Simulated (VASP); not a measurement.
# BaF2 (Fm-3m) in VASP: single point with PBE

Aim: the single point of BaF2 with PBE.

All numbers are computed with VASP 6.6.1; they aren't measurements. Logs are shortened: lines on timing, memory, paths and dates and some standing lists are left out, and cuts for length are marked.

## (1) The cell of the first run

The structure is cubic, space group Fm-3m (No. 225). The conventional cell has a = 6.246 Å, b = 6.246 Å, c = 6.246 Å, α = 90.00°, β = 90.00°, γ = 90.00°. Ba (site symmetry m-3m) has 8 F at 2.70 Å within 3.6 Å. F (site symmetry -43m) has 4 Ba at 2.70 Å and 6 F at 3.12 Å within 3.6 Å.

## (2) Single point, PBE

Contents of INCAR:

```
SYSTEM = BaF2
ALGO = Normal
EDIFF = 1E-6
ENCUT = 600
GGA = PE
GGA_COMPAT = .False.
ISIF = 2
ISMEAR = 0
LASPH = .True.
LCHARG = .False.
LREAL = .False.
LWAVE = .False.
NBANDS = 19
NELM = 120
PREC = Accurate
SIGMA = 0.02
```

Contents of KPOINTS:

```
k-points
0
Gamma
  6 6 6
  0 0 0
```

Contents of POSCAR:

```
BaF2
1.0
    0.0000000000      3.1228235371      3.1228235371
    3.1228235371      0.0000000000      3.1228235371
    3.1228235371      3.1228235371      0.0000000000
Ba F
1 2
Direct
    0.0000000000      0.0000000000      0.0000000000
    0.2500000000      0.2500000000      0.2500000000
    0.7500000000      0.7500000000      0.7500000000
```

Potentials or basis: VASP PAW PBE potentials, release 64 (Ba_sv, F).

On the command line:

```bash
$ cat potpaw_PBE.64/Ba_sv/POTCAR potpaw_PBE.64/F/POTCAR > POTCAR
$ mpirun -np 1 vasp_std > vasp.out
```

OUTCAR:

```text
SYSTEM = BaF2
   EDIFF = 1E-6
   ENCUT = 600
   GGA = PE
   ISIF = 2
   ISMEAR = 0
   LASPH = .True.
   LREAL = .False.
   NELM = 120
   PREC = Accurate

 ion  position               nearest neighbor table
   1  0.000  0.000  0.000-   3 2.70   3 2.70   3 2.70   2 2.70   2 2.70   2 2.70   3 2.70   2 2.70

   2  0.250  0.250  0.250-   1 2.70   1 2.70   1 2.70   1 2.70
   3  0.750  0.750  0.750-   1 2.70   1 2.70   1 2.70   1 2.70

  LATTYP: Found a face centered cubic cell.
 ALAT       =     6.2456470742

  Lattice vectors:

 A1 = (   0.0000000000,   3.1228235371,   3.1228235371)
 A2 = (   3.1228235371,   0.0000000000,   3.1228235371)
 A3 = (   3.1228235371,   3.1228235371,   0.0000000000)

Analysis of symmetry for initial positions (statically):
=====================================================================
 Subroutine PRICEL returns:
 Original cell was already a primitive cell.

 Routine SETGRP: Setting up the symmetry group for a
 face centered cubic supercell.

 Subroutine GETGRP returns: Found 48 space group operations
 (whereof 48 operations were pure point group operations)
 out of a pool of 48 trial point group operations.

The static configuration has the point symmetry O_h .

Analysis of symmetry for dynamics (positions and initial velocities):
=====================================================================
 Subroutine PRICEL returns:
 Original cell was already a primitive cell.

 Routine SETGRP: Setting up the symmetry group for a
 face centered cubic supercell.

 Subroutine GETGRP returns: Found 48 space group operations
 (whereof 48 operations were pure point group operations)
 out of a pool of 48 trial point group operations.

The dynamic configuration has the point symmetry O_h .

 Subroutine INISYM returns: Found 48 space group operations
 (whereof 48 operations are pure point group operations),
 and found     1 'primitive' translations

----------------------------------------------------------------------------------------

                                     Primitive cell

  volume of cell :      60.9077

  direct lattice vectors                    reciprocal lattice vectors
     0.000000000  3.122823537  3.122823537    -0.160111513  0.160111513  0.160111513
     3.122823537  0.000000000  3.122823537     0.160111513 -0.160111513  0.160111513
     3.122823537  3.122823537  0.000000000     0.160111513  0.160111513 -0.160111513
[... 74 lines left out ...]
   LASPH  =      T    aspherical Exc in radial PAW
   ENCUT  =  600.0 eV  44.10 Ry    6.64 a.u.   8.82  8.82  8.82*2*pi/ulx,y,z
   NELM   =    120;   NELMIN=  2; NELMDL= -5     # of ELM steps
   EDIFF  = 0.1E-05   stopping-criterion for ELM
   LREAL  =      F    real-space projection
   EDIFFG = 0.1E-04   stopping-criterion for IOM
   NSW    =      0    number of steps for IOM
   IBRION =     -1    ionic relax: 0-MD 1-quasi-New 2-CG
   NFREE  =      0    steps in history (QN), initial steepest desc. (CG)
   ISIF   =      2    stress and relaxation
   ISYM   =      2    0-nonsym 1-usesym 2-fastsym
   POTIM  = 0.5000    time-step for ionic-motion
   TEBEG  =    0.0;   TEEND  =   0.0 temperature during run
   PSTRESS=    0.0 pullay stress
   NELECT =      24.0000    total number of electrons
   NUPDOWN=      -1.0000    fix difference up-down
   EMIN   =  10.00;   EMAX   =-10.00  energy-range for DOS
   EFERMI =   0.00;   METHOD = LEGACY
   ISMEAR =     0;   SIGMA  =   0.02  broadening in eV -4-tet -1-fermi 0-gaus
   EFERMI_NEDOS =   21; number of points for ismear=-14 and -15
   IALGO  =     38    algorithm
   IMIX   =      4    mixing-type and parameters
     AMIX     =   0.40;   BMIX     =  1.00
     AMIX_MAG =   1.60;   BMIX_MAG =  1.00
  volume/ion in A,a.u.               =      20.30       137.01
  Fermi-wavevector in a.u.,A,eV,Ry     =   1.200202  2.268054 19.598997  1.440486
  Thomas-Fermi vector in A             =   2.336045
   LORBIT       =      0    0 simple, 1 ext, 2 COOP (PROOUT), +10 PAW based schemes
   GGA     = PE    functional components
   LHFCALC =     F    Hartree Fock is set to
   AEXX    =    0.0000 exact exchange contribution
   IVDW    =     0    specifies the selected vdW correction
   LEPSILON=     F    determine dielectric tensor
   LRPA    =     F    only Hartree local field effects (RPA)
 non-spin polarized calculation
 Gauss-broadening in eV      SIGMA  =   0.02
  energy-cutoff  :      600.00
  volume of cell :       60.91
 maximum number of plane-waves:      2085
   NGX = 17   NGY = 17   NGZ = 17

 number of electron      24.0000013 magnetization

 Free energy of the ion-electron system (eV)
  ---------------------------------------------------
  ext. energy  EPLUGINS =         0.00000000
  ---------------------------------------------------
  free energy    TOTEN  =       -17.12810758 eV

  energy without entropy =      -17.12810758  energy(sigma->0) =      -17.12810758

 E-fermi :  -1.9633     XC(G=0):  -8.6005

 val. band max:       -2.1696167226   @ k =  -0.1667   0.1667   0.0000
 cond. band min:       4.5080485256   @ k =   0.0000   0.0000   0.0000
 fundamental gap:      6.6776652482
 Fermi energy:        -1.9632722584

 k-point     1 :       0.0000    0.0000    0.0000
  band No.  band energies     occupation
      1     -25.3185      2.00000
      2     -21.0592      2.00000
      3     -21.0379      2.00000
      4     -10.1857      2.00000
      5     -10.1857      2.00000
      6     -10.1857      2.00000
[... 329 lines left out ...]
      6     -10.1672      2.00000
[... 11 lines left out ...]
     18      12.0594      0.00000
     19      12.2864      0.00000

------------------------ aborting loop because EDIFF is reached ----------------------------------------

  FORCE on cell =-STRESS in cart. coord.  units (eV):
  Direction    XX          YY          ZZ          XY          YZ          ZX
  --------------------------------------------------------------------------------------
  -------------------------------------------------------------------------------------
  Total        0.3506751      0.3506751      0.3506751      0.0000000      0.0000000      0.0000000
  in kB        9.2245073      9.2245073      9.2245073      0.0000000      0.0000000      0.0000000
  external PRESSURE =       9.2245073 kB  Pullay stress =       0.0000000 kB

 VOLUME and BASIS-vectors are now :
 -----------------------------------------------------------------------------
  energy-cutoff  :      600.00
  volume of cell :       60.91
      direct lattice vectors                 reciprocal lattice vectors
     0.000000000  3.122823537  3.122823537    -0.160111513  0.160111513  0.160111513
     3.122823537  0.000000000  3.122823537     0.160111513 -0.160111513  0.160111513
     3.122823537  3.122823537  0.000000000     0.160111513  0.160111513 -0.160111513

 POSITION                                       TOTAL-FORCE (eV/Angst)
 -----------------------------------------------------------------------------------
      0.00000      0.00000      0.00000        -0.000000     -0.000000     -0.000000
      1.56141      1.56141      1.56141        -0.000000      0.000000     -0.000000
      4.68424      4.68424      4.68424         0.000000     -0.000000      0.000000
 -----------------------------------------------------------------------------------
    total drift:                                0.000000      0.000000      0.000000

  FREE ENERGIE OF THE ION-ELECTRON SYSTEM (eV)
  ---------------------------------------------------
  free  energy   TOTEN  =       -17.1281075770 eV

  energy  without entropy=      -17.1281075770  energy(sigma->0) =      -17.12810758
```

OSZICAR:

```text
N       E                     dE             d eps       ncg     rms          rms(c)
DAV:   1     0.162660197257E+03    0.16266E+03   -0.13773E+04   608   0.131E+03
DAV:   2    -0.105686430144E+02   -0.17323E+03   -0.16615E+03   778   0.275E+02
DAV:   3    -0.187607506744E+02   -0.81921E+01   -0.81609E+01   732   0.608E+01
DAV:   4    -0.189013534908E+02   -0.14060E+00   -0.14048E+00   775   0.741E+00
DAV:   5    -0.189050466411E+02   -0.36932E-02   -0.36931E-02   710   0.855E-01    0.847E+00
DAV:   6    -0.171115274647E+02    0.17935E+01   -0.76818E+00   635   0.210E+01    0.412E+00
DAV:   7    -0.171009651921E+02    0.10562E-01   -0.26735E-01   661   0.400E+00    0.214E+00
DAV:   8    -0.171185400273E+02   -0.17575E-01   -0.64916E-02   628   0.275E+00    0.294E-01
DAV:   9    -0.171249613888E+02   -0.64214E-02   -0.10072E-02   682   0.713E-01    0.140E-01
DAV:  10    -0.171280906209E+02   -0.31292E-02   -0.32038E-03   653   0.376E-01    0.358E-02
DAV:  11    -0.171280821826E+02    0.84384E-05   -0.12201E-04   703   0.871E-02    0.182E-02
DAV:  12    -0.171281071313E+02   -0.24949E-04   -0.39413E-05   641   0.438E-02    0.368E-03
DAV:  13    -0.171281075770E+02   -0.44568E-06   -0.40987E-07   573   0.514E-03
   1 F= -.17128108E+02 E0= -.17128108E+02  d E =-.370395E-49
```

Run time: 29 s. Hardware: 1 thread of AMD EPYC 7R13 (Zen 3), shared host; peak memory 0.17 GiB.

Results:

| Quantity | Value |
| --- | --- |
| Free energy | -17.1281 eV |
| Pressure | 0.9 GPa |
| Band gap on the k mesh | 6.68 eV (least direct gap 6.74 eV) |

Caveat: spin-orbit coupling is left out, which moves the levels of the heavy elements. A k mesh can miss the band edges.
